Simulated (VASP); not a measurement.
# Ba2Sr2Pd2F11 (a cell with a defect) in VASP: notebook, part 2 of 2

VASP 6.6.1. Earlier steps stand in the parts before.

## (3) Single point, PBE+D3(BJ)

File INCAR:

```
ALGO     = Normal         # electronic algorithm
EDIFF    = 1E-6           # SCF threshold, eV
ENCUT    = 520            # plane-wave cutoff, eV
GGA      = PE             # functional
GGA_COMPAT= F            
ISIF     = 2              # what is computed and relaxed
ISMEAR   = -1             # smearing method
IVDW     = 12             # dispersion correction
LASPH    = T              # aspherical terms in the spheres
LCHARG   = F              # write CHGCAR
LREAL    = F              # projectors in reciprocal space
LWAVE    = F              # write WAVECAR
NBANDS   = 82             # bands
NELECT   = 136.0        
NELM     = 120            # most SCF steps
PREC     = Accurate       # precision mode
SIGMA    = 0.05           # smearing width, eV
```

File KPOINTS:

```
k-points
0
Gamma
  2 2 2
```

File POSCAR:

```
Ba2Sr2Pd2F11
1.0
    6.1872080000      0.0000000000      0.0000000000
    0.0000000000      3.1076780000      8.7529930000
    0.0000000000     -3.1076780000      8.7529930000
Ba Sr Pd F
2 2 2 11
Direct
    0.6774461114      0.6015394956      0.6970448858
    0.1486777235      0.1342508754      0.2473900102
    0.6614776810      0.2611798249      0.4901288988
    0.1879361418      0.8544503055      0.8825098406
    0.6762985825      0.9214805342      1.1225631432
    0.1865623396      0.4312793292      0.6031439818
    0.9364159084      0.4718218450      0.0883522577
    0.3919053635     -0.0744247990      0.5994223627
    0.9029759465     -0.0098600086      0.5872739287
    0.8836134166      0.7997863724      0.3521853018
    0.4969931510      0.1460638738      1.0919469415
    0.3519681252      0.6959667229      0.4694632049
    1.0409218504      0.4776799134      0.7705674004
    0.4955546993      0.0531578470      0.8714858720
    0.7809176611      0.6969527021      0.1667175876
    0.9982370077      0.1847164672      0.7198426933
    0.3362421305      0.4090861270      0.4402347853
```

Potentials or basis: VASP PAW PBE potentials, release 64 (Ba_sv, Sr_sv, Pd, F).

The run is started by

```
cat potpaw_PBE.64/Ba_sv/POTCAR potpaw_PBE.64/Sr_sv/POTCAR potpaw_PBE.64/Pd/POTCAR potpaw_PBE.64/F/POTCAR > POTCAR
mpirun -np 1 vasp_std > vasp.out
```

OUTCAR:

```text
EDIFF = 1E-6
   ENCUT = 520
   GGA = PE
   ISIF = 2
   ISMEAR = -1
   IVDW = 12
   LASPH = T
   LREAL = F
   NELECT = 136.0
   NELM = 120
   PREC = Accurate
 IVDW          = 12

 ion  position               nearest neighbor table
   1  0.677  0.602  0.697-  13 2.37  10 2.47  12 2.53  11 2.92   8 2.96   9 3.21   7 3.23   5 3.56
                             6 3.82   6 3.91   5 4.09   2 4.28   2 4.36   2 4.53   2 4.61   3 4.79
   2  0.149  0.134  0.247-  11 2.55   7 2.56   8 2.62   9 2.74  13 2.88  10 2.93  12 3.06   4 4.22
                             1 4.28   1 4.36   3 4.44   1 4.53   3 4.55   4 4.59   1 4.61
   3  0.661  0.261  0.490-  17 2.27   9 2.42  14 2.59  16 2.65  15 2.66   8 2.94   7 3.05   4 3.84
                             6 3.85   5 3.96   6 4.09   5 4.10   4 4.10   2 4.44   2 4.55   4 4.75
   4  0.188  0.854  0.883-  16 2.42   8 2.50  14 2.60   9 2.62   7 2.86  15 3.08  17 3.38  17 3.40
                             6 3.72   3 3.84   5 4.08   3 4.10   5 4.19   2 4.22   2 4.59   3 4.75
   5  0.676  0.921  0.123-  15 1.90  10 1.93  14 1.94  11 2.18   1 3.56   3 3.96   4 4.08   1 4.09
                             3 4.10   4 4.19
   6  0.187  0.431  0.603-  17 1.92  12 1.97  16 1.98  13 2.11   4 3.72   1 3.82   3 3.85   1 3.91
                             3 4.09
   7  0.936  0.472  0.088-   2 2.56   4 2.86   3 3.05   1 3.23
   8  0.392  0.926  0.599-   4 2.50   2 2.62   3 2.94   1 2.96
   9  0.903  0.990  0.587-   3 2.42   4 2.62   2 2.74   1 3.21
  10  0.884  0.800  0.352-   5 1.93   1 2.47   2 2.93
  11  0.497  0.146  0.092-   5 2.18   2 2.55   1 2.92
  12  0.352  0.696  0.469-   6 1.97   1 2.53   2 3.06
  13  0.041  0.478  0.771-   6 2.11   1 2.37   2 2.88
  14  0.496  0.053  0.871-   5 1.94   3 2.59   4 2.60
  15  0.781  0.697  0.167-   5 1.90   3 2.66   4 3.08
  16  0.998  0.185  0.720-   6 1.98   4 2.42   3 2.65
  17  0.336  0.409  0.440-   6 1.92   3 2.27   4 3.38   4 3.40

  LATTYP: Found a base centered orthorhombic cell.
 ALAT       =     6.2153560000
 B/A-ratio  =     2.8165701208
 C/A-ratio  =     0.9954712168

  Lattice vectors:

 A1 = (   0.0000000000,   3.1076780000,  -8.7529930000)
 A2 = (   0.0000000000,   3.1076780000,   8.7529930000)
[... 167 lines left out ...]
   LHFCALC =     F    Hartree Fock is set to
   AEXX    =    0.0000 exact exchange contribution
   IVDW    =    12    specifies the selected vdW correction
   LEPSILON=     F    determine dielectric tensor
   LRPA    =     F    only Hartree local field effects (RPA)
 non-spin polarized calculation
  energy-cutoff  :      520.00
  volume of cell :      336.60
 maximum number of plane-waves:      9096
 NGX is ok and might be reduce to    48
   NGX = 23   NGY = 35   NGZ = 35

 number of electron     136.0000007 magnetization

 Free energy of the ion-electron system (eV)
  ---------------------------------------------------
  ext. energy  EPLUGINS =         0.00000000
  ---------------------------------------------------
  free energy    TOTEN  =       -86.33457631 eV

  energy without entropy =      -86.33457493  energy(sigma->0) =      -86.33457562

 E-fermi :   1.1540     XC(G=0):  -8.3501

 val. band max:        0.4552481705   @ k =   0.0000   0.5000   0.5000
 cond. band min:       1.8553130378   @ k =   0.5000   0.5000   0.0000
 fundamental gap:      1.4000648673
 Fermi energy:         1.1539757542

 k-point     1 :       0.0000    0.0000    0.0000
  band No.  band energies     occupation
      1     -33.6299      2.00000
      2     -33.2515      2.00000
      3     -25.4244      2.00000
      4     -25.2667      2.00000
      5     -22.7385      2.00000
      6     -22.4361      2.00000
[... 653 lines left out ...]
     79       6.7461      0.00000
     80       6.8441      0.00000
 [bands above 80 left out]

------------------------ aborting loop because EDIFF is reached ----------------------------------------

 Edisp (eV)   -2.23628

 E8    (eV) :    -1.0037

  FORCE on cell =-STRESS in cart. coord.  units (eV):
  Direction    XX          YY          ZZ          XY          YZ          ZX
  --------------------------------------------------------------------------------------
  -------------------------------------------------------------------------------------
  Total      -3.36489    -7.07220    -9.33824    -2.46992    -2.68287    -1.43043
  in kB     -16.01635   -33.66260   -44.44863   -11.75644   -12.77005    -6.80862
  external pressure =      -31.38 kB  Pullay stress =        0.00 kB

 VOLUME and BASIS-vectors are now :
 -----------------------------------------------------------------------------
  energy-cutoff  :      520.00
  volume of cell :      336.60
      direct lattice vectors                 reciprocal lattice vectors
     6.187208000  0.000000000  0.000000000     0.161623789  0.000000000  0.000000000
     0.000000000  3.107678000  8.752993000     0.000000000  0.160891830  0.057123318
     0.000000000 -3.107678000  8.752993000     0.000000000 -0.160891830  0.057123318

 POSITION                                       TOTAL-FORCE (eV/Angst)
 -----------------------------------------------------------------------------------
      4.19150     -0.29680     11.36650        -1.095642     -0.416797      1.421909
      0.91990     -0.35160      3.34050        -0.547372     -0.391782     -0.443979
      4.09270     -0.71150      6.57620         1.746221     -0.005935     -0.374555
      1.16280     -0.08720     15.20360        -1.114706     -0.289374     -0.409955
      4.18440      2.48278      9.13851        -1.189024      0.948219      1.405218
      1.15430     -0.53410      9.05430        -0.970155      0.220418      2.352848
[... 9 lines left out ...]
      6.17630     -1.66300      7.91760        -0.413367     -0.254621     -0.236653
      2.08040     -0.09680      7.43410        -0.081103      0.862566     -1.195755
 -----------------------------------------------------------------------------------
    total drift:                                0.002208      0.000471     -0.001086

  FREE ENERGIE OF THE ION-ELECTRON SYSTEM (eV)
  ---------------------------------------------------
  free  energy   TOTEN  =       -88.5708582158 eV

  energy  without entropy=      -88.5708568388  energy(sigma->0) =      -88.57085753
```

Wall time 17 min (1 thread of Intel Xeon 8259CL, shared host); peak memory 0.62 GiB.

What came out:

- Free energy: -88.5709 eV
- Largest force: 2.555 eV/Å
- Dispersion energy per atom: -0.132 eV

Forces in eV/Å, atoms in the order of the input:
```
Ba  -1.096 -0.417  1.422
Ba  -0.547 -0.392 -0.444
Sr   1.746 -0.006 -0.375
Sr  -1.115 -0.289 -0.410
Pd  -1.189  0.948  1.405
Pd  -0.970  0.220  2.353
F    0.159  0.092  0.187
F    0.267 -0.069  0.785
F    0.171 -0.194 -0.043
F    0.608  0.230  0.688
F    1.250  0.224 -0.346
F   -0.034  0.065 -0.367
F    1.279 -0.862 -1.021
F   -0.675  0.389 -1.125
F    0.640 -0.546 -1.278
F   -0.413 -0.255 -0.237
F   -0.081  0.863 -1.196
```

Caveat: the k points lie up to 0.54 Å⁻¹ apart; the cell carries a net charge on a neutralising background, which shifts energy and pressure; the cell is charged against a uniform background, so pressure and absolute levels hang on convention; the atoms stand as in a frame of molecular dynamics; spin-orbit coupling is left out, which moves the levels of the heavy elements.
